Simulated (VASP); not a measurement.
# GaN (P6_3mc) in VASP: notebook

GaN is run at these levels: LDA; tasks: relaxation of the atoms.

Everything below comes from runs of VASP 6.6.1. Logs are shortened: lines on timing, memory, paths and dates and some standing lists are left out, and cuts for length are marked.

## 1. The cell of the first run

It takes space group P6_3mc (No. 186, hexagonal). The conventional cell has a = 3.076 Å, b = 3.076 Å, c = 5.200 Å, α = 90.00°, β = 90.00°, γ = 120.00°. Within 2.5 Å of Ga (site symmetry 3m) lie 4 N at 1.90 to 1.93 Å. Within 2.5 Å of N (site symmetry 3m) lie 4 Ga at 1.90 to 1.93 Å.

## 2. Relaxation of the atoms, LDA (strained cell)

The input, INCAR:

```
SYSTEM = GaN
ALGO     = Normal         ! electronic algorithm
EDIFF    = 1E-7           ! SCF threshold, eV
EDIFFG   = -0.002         ! ionic threshold
ENCUT    = 520            ! plane-wave cutoff, eV
GGA_COMPAT= .FALSE.      
IBRION   = 2              ! ionic algorithm
ISIF     = 2              ! what is computed and relaxed
ISMEAR   = 0              ! smearing method
LASPH    = .TRUE.         ! aspherical terms in the spheres
LCHARG   = .FALSE.        ! write CHGCAR
LREAL    = .FALSE.        ! projectors in reciprocal space
LWAVE    = .FALSE.        ! write WAVECAR
NELM     = 120            ! most SCF steps
NELMIN   = 4            
NSW      = 60             ! ionic steps
PREC     = Accurate       ! precision mode
SIGMA    = 0.02           ! smearing width, eV
```

The input, KPOINTS:

```
k-points
0
G
  9 9 6
  0 0 0
```

The input, POSCAR:

```
GaN
1.0
    3.0760051598      0.0000000000      0.0000000000
   -1.5380025799      2.6638986105      0.0000000000
    0.0000000000      0.0000000000      5.1995827121
Ga N
2 2
Direct
    0.3333333333      0.6666666667      0.0032020175
    0.6666666667      0.3333333333      0.5032020175
    0.3333333333      0.6666666667      0.3737979825
    0.6666666667      0.3333333333      0.8737979825
```

Potentials or basis: VASP PAW LDA potentials, release 64 (Ga_d, N).

On the command line:

```console
> cat potpaw_LDA.64/Ga_d/POTCAR potpaw_LDA.64/N/POTCAR > POTCAR
> mpirun -np 1 vasp_std > vasp.out
```

OUTCAR:

```text
SYSTEM = GaN
   EDIFF = 1E-7
   EDIFFG = -0.002
   ENCUT = 520
   IBRION = 2
   ISIF = 2
   ISMEAR = 0
   LASPH = .TRUE.
   LREAL = .FALSE.
   NELM = 120
   NELMIN = 4
   NSW = 60
   PREC = Accurate

 ion  position               nearest neighbor table
   1  0.333  0.667  0.003-   4 1.90   4 1.90   4 1.90   3 1.93
   2  0.667  0.333  0.503-   3 1.90   3 1.90   3 1.90   4 1.93
   3  0.333  0.667  0.374-   2 1.90   2 1.90   2 1.90   1 1.93
   4  0.667  0.333  0.874-   1 1.90   1 1.90   1 1.90   2 1.93

  LATTYP: Found a hexagonal cell.
 ALAT       =     3.0760051598
 C/A-ratio  =     1.6903686574

  Lattice vectors:

 A1 = (   3.0760051598,   0.0000000000,   0.0000000000)
 A2 = (  -1.5380025799,   2.6638986105,   0.0000000000)
 A3 = (   0.0000000000,   0.0000000000,   5.1995827121)

Analysis of symmetry for initial positions (statically):
=====================================================================
 Subroutine PRICEL returns:
 Original cell was already a primitive cell.

 Routine SETGRP: Setting up the symmetry group for a
 hexagonal supercell.

 Subroutine GETGRP returns: Found 12 space group operations
 (whereof  6 operations were pure point group operations)
 out of a pool of 24 trial point group operations.

The static configuration has the point symmetry C_3v.
 The point group associated with its full space group is C_6v.

Analysis of symmetry for dynamics (positions and initial velocities):
=====================================================================
 Subroutine PRICEL returns:
 Original cell was already a primitive cell.

 Routine SETGRP: Setting up the symmetry group for a
 hexagonal supercell.

 Subroutine GETGRP returns: Found 12 space group operations
 (whereof  6 operations were pure point group operations)
 out of a pool of 24 trial point group operations.

The dynamic configuration has the point symmetry C_3v.
 The point group associated with its full space group is C_6v.

 Subroutine INISYM returns: Found 12 space group operations
 (whereof  6 operations are pure point group operations),
 and found     1 'primitive' translations

----------------------------------------------------------------------------------------

                                     Primitive cell

  volume of cell :      42.6062

[... 98 lines left out ...]
   ISIF   =      2    stress and relaxation
   ISYM   =      2    0-nonsym 1-usesym 2-fastsym
   POTIM  = 0.5000    time-step for ionic-motion
   TEBEG  =    0.0;   TEEND  =   0.0 temperature during run
   PSTRESS=    0.0 pullay stress
   NELECT =      36.0000    total number of electrons
   NUPDOWN=      -1.0000    fix difference up-down
   EMIN   =  10.00;   EMAX   =-10.00  energy-range for DOS
   EFERMI =   0.00;   METHOD = LEGACY
   ISMEAR =     0;   SIGMA  =   0.02  broadening in eV -4-tet -1-fermi 0-gaus
   EFERMI_NEDOS =   21; number of points for ismear=-14 and -15
   IALGO  =     38    algorithm
   IMIX   =      4    mixing-type and parameters
     AMIX     =   0.40;   BMIX     =  1.00
     AMIX_MAG =   1.60;   BMIX_MAG =  1.00
  volume/ion in A,a.u.               =      10.65        71.88
  Fermi-wavevector in a.u.,A,eV,Ry     =   1.547692  2.924714 32.590729  2.395351
  Thomas-Fermi vector in A             =   2.652749
   LORBIT       =      0    0 simple, 1 ext, 2 COOP (PROOUT), +10 PAW based schemes
   GGA     = CA    functional components
   LHFCALC =     F    Hartree Fock is set to
   AEXX    =    0.0000 exact exchange contribution
   IVDW    =     0    specifies the selected vdW correction
   LEPSILON=     F    determine dielectric tensor
   LRPA    =     F    only Hartree local field effects (RPA)
 conjugate gradient relaxation of ions
 non-spin polarized calculation
 Gauss-broadening in eV      SIGMA  =   0.02
  energy-cutoff  :      520.00
  volume of cell :       42.61
 maximum number of plane-waves:      1172
 NGX is ok and might be reduce to    24

--------------------------------------- Ionic step        1  -------------------------------------------

 number of electron      35.9999992 magnetization

 Free energy of the ion-electron system (eV)
  ---------------------------------------------------
  ext. energy  EPLUGINS =         0.00000000
  ---------------------------------------------------
  free energy    TOTEN  =       -27.82017747 eV

  energy without entropy =      -27.82017747  energy(sigma->0) =      -27.82017747

------------------------ aborting loop because EDIFF is reached ----------------------------------------

  FORCE on cell =-STRESS in cart. coord.  units (eV):
  Direction    XX          YY          ZZ          XY          YZ          ZX
  --------------------------------------------------------------------------------------
  -------------------------------------------------------------------------------------
  Total        3.5873996      3.5873996      0.2444203      0.0000000      0.0000000      0.0000000
  in kB      134.9015976    134.9015976      9.1912497      0.0000000      0.0000000      0.0000000
  external PRESSURE =      92.9981483 kB  Pullay stress =       0.0000000 kB
[... 63 lines left out ...]
--------------------------------------- Ionic step        3  -------------------------------------------

 number of electron      35.9999994 magnetization

 Free energy of the ion-electron system (eV)
  ---------------------------------------------------
  ext. energy  EPLUGINS =         0.00000000
  ---------------------------------------------------
  free energy    TOTEN  =       -27.82048787 eV

  energy without entropy =      -27.82048787  energy(sigma->0) =      -27.82048787

 E-fermi :   6.0996     XC(G=0): -12.5031

 val. band max:        5.9616054390   @ k =   0.0000   0.0000   0.0000
 cond. band min:       8.1636953938   @ k =   0.0000   0.0000   0.0000
 fundamental gap:      2.2020899547
 Fermi energy:         6.0996180573

 k-point     1 :       0.0000    0.0000    0.0000
  band No.  band energies     occupation
      1     -10.6067      2.00000
      2      -9.5163      2.00000
      3      -7.7907      2.00000
      4      -7.7546      2.00000
      5      -7.7546      2.00000
      6      -7.6850      2.00000
[... 589 lines left out ...]
     21      13.6881      0.00000
     22      14.3413      0.00000

 [... further k-points ...]

------------------------ aborting loop because EDIFF is reached ----------------------------------------

  FORCE on cell =-STRESS in cart. coord.  units (eV):
  Direction    XX          YY          ZZ          XY          YZ          ZX
  --------------------------------------------------------------------------------------
  -------------------------------------------------------------------------------------
  Total        3.5170168      3.5170168      0.3471571      0.0000000      0.0000000     -0.0000000
  in kB      132.2549033    132.2549033     13.0545935      0.0000000      0.0000000     -0.0000000
  external PRESSURE =      92.5214667 kB  Pullay stress =       0.0000000 kB
[... 19 lines left out ...]
  FREE ENERGIE OF THE ION-ELECTRON SYSTEM (eV)
  ---------------------------------------------------
  free  energy   TOTEN  =       -27.8204878658 eV

  energy  without entropy=      -27.8204878658  energy(sigma->0) =      -27.82048787

 reached required accuracy - stopping structural energy minimisation
```

Run time: 2 min. Hardware: 1 thread of Oxide Virtual Turin-like, shared host; peak memory 0.13 GiB.

Results:

- Free energy: -27.8205 eV
- Energy gained by relaxing: 0.1 meV/atom
- Ionic steps: 3
- Pressure after relaxing: 9.3 GPa
- Band gap on the k mesh: 2.20 eV

The path:
```
step  energy change (eV)  largest force (eV/Å)  pressure (GPa)
   1              0.0000                0.0656            9.30
   2             -0.0003                0.0231            9.23
   3             -0.0003                0.0001            9.25
```

Final structure:
```yaml
crystal:
  lattice:
    - [3.07601, 0.00000, 0.00000]
    - [-1.53800, 2.66390, 0.00000]
    - [0.00000, 0.00000, 5.19958]
  atoms:
    - { symbol: Ga, position: [0.33333, 0.66667, 0.00365] }
    - { symbol: Ga, position: [0.66667, 0.33333, 0.50365] }
    - { symbol: N, position: [0.33333, 0.66667, 0.37335] }
    - { symbol: N, position: [0.66667, 0.33333, 0.87335] }
```

Levels at points of the mesh, in eV from the valence-band top:
| k point | band 14 | band 15 | band 16 | band 17 | band 18 | band 19 | band 20 | band 21 | band 22 |
| --- | --- | --- | --- | --- | --- | --- | --- | --- | --- |
| (0.00, 0.00, 0.00) | -1.04 | -1.04 | -0.33 | 0.00 | 0.00 | 2.20 | 4.96 | 9.04 | 10.31 |
| (0.00, 0.00, 0.50) | -4.36 | -0.53 | -0.53 | -0.53 | -0.53 | 4.68 | 4.68 | 8.45 | 8.45 |

Caveat: the cell differs from its parent crystal (strained cell).

## 3. Relaxation of the atoms, LDA (strained cell)

The input, INCAR:

```
SYSTEM = GaN
  PREC = Accurate
  ENCUT = 520
  EDIFF = 1E-7
  ISMEAR = 0
  SIGMA = 0.02
  LREAL = .False.
  LASPH = .True.
  NELM = 120
  ALGO = Normal
  ISIF = 2
  LWAVE = .False.
  LCHARG = .False.
  GGA = CA
  IBRION = 2
  NSW = 60
  EDIFFG = -0.002
  GGA_COMPAT = .False.
  NELMIN = 4
```

The input, KPOINTS:

```
regular mesh
0
Gamma
  9 9 6
  0 0 0
```

The input, POSCAR:

```
GaN
1.0
    3.0760051598      0.0000000000      0.0000000000
   -1.5380025799      2.6638986105      0.0000000000
    0.0000000000      0.0000000000      5.2123021921
Ga N
2 2
Direct
    0.3333333333      0.6666666667      0.0003133113
    0.6666666667      0.3333333333      0.5003133113
    0.3333333333      0.6666666667      0.3766866887
    0.6666666667      0.3333333333      0.8766866887
```

Potentials or basis: VASP PAW LDA potentials, release 64 (Ga_d, N).

On the command line:

```console
> cat potpaw_LDA.64/Ga_d/POTCAR potpaw_LDA.64/N/POTCAR > POTCAR
> mpirun -np 1 vasp_std > vasp.out
```

It took 2.6 min on 1 thread of Oxide Virtual Turin-like, shared host; peak memory 0.13 GiB.

The run converged. Its results:

- Free energy: -27.8210 eV
- Energy gained by relaxing: 4.4 meV/atom
- Ionic steps: 3
- Pressure after relaxing: 8.6 GPa
- Band gap on the k mesh: 2.17 eV

Stress tensor (GPa, compression positive):
```
12.90  0.00  0.00
 0.00 12.90  0.00
 0.00  0.00  0.13
```

The path:
| step | energy change (eV) | largest force (eV/Å) | pressure (GPa) |
| --- | --- | --- | --- |
| 1 | 0.0000 | 0.4652 | 9.27 |
| 2 | -0.0167 | 0.1165 | 8.55 |
| 3 | -0.0176 | 0.0002 | 8.64 |

Final structure:
```cif
data_structure
_symmetry_space_group_name_H-M 'P 1'
_symmetry_Int_Tables_number 1
_cell_length_a 3.0760
_cell_length_b 3.0760
_cell_length_c 5.2123
_cell_angle_alpha 90.000
_cell_angle_beta 90.000
_cell_angle_gamma 120.000
_cell_volume 42.71
loop_
_atom_site_label
_atom_site_type_symbol
_atom_site_fract_x
_atom_site_fract_y
_atom_site_fract_z
_atom_site_occupancy
Ga1 Ga 0.33333 0.66667 0.00383 1
Ga2 Ga 0.66667 0.33333 0.50383 1
N1 N 0.33333 0.66667 0.37317 1
N2 N 0.66667 0.33333 0.87317 1
```

Levels at points of the mesh, in eV from the valence-band top:
```csv
k point,band 16,band 17,band 18,band 19,band 20,band 21
"(0.00, 0.00, 0.00)",-0.35,0.00,0.00,2.17,4.97,9.00
"(0.00, 0.00, 0.50)",-0.53,-0.53,-0.53,4.67,4.67,8.42
```

Caveat: the cell differs from its parent crystal (strained cell).
